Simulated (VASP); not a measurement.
Mo, 1 atom in the cell. It takes space group Fm-3m (No. 225, cubic). Conventional cell: a = 3.975 Å, b = 3.975 Å, c = 3.975 Å, α = 90.00°, β = 90.00°, γ = 90.00°. Mo (site symmetry m-3m) has 12 Mo at 2.81 Å within 3.7 Å. 

* Program: VASP 6.6.1
* Task: single point
* Functional: PBE
* Potentials or basis: VASP PAW PBE potentials, release 64 (Mo_sv)
* Cutoff: 520 eV
* k mesh: 18 × 18 × 18
* Occupations: fermi-dirac, width 0.05 eV
* Spin: collinear spin, zero start
* Starting moments: [0.0] μB
* Dipole correction: no
* Further INCAR settings: ALGO = Normal; EDIFF = 1e-06; NBANDS = 17

Potentials or basis: VASP PAW PBE potentials, release 64 (Mo_sv).

Command:

```sh
$ cat potpaw_PBE.64/Mo_sv/POTCAR > POTCAR
$ mpirun -np 1 vasp_std > vasp.out
```

Hardware: 1 thread of Intel(R) Xeon(R) Platinum 8488C (Sapphire Rapids), on a shared host.

Q: How long does it take, and how much memory?

A: Wall time 42 s on 1 thread of Intel(R) Xeon(R) Platinum 8488C (Sapphire Rapids), on a shared host, peak memory 0.21 GiB. Counts: scf iterations 11, k points 195.
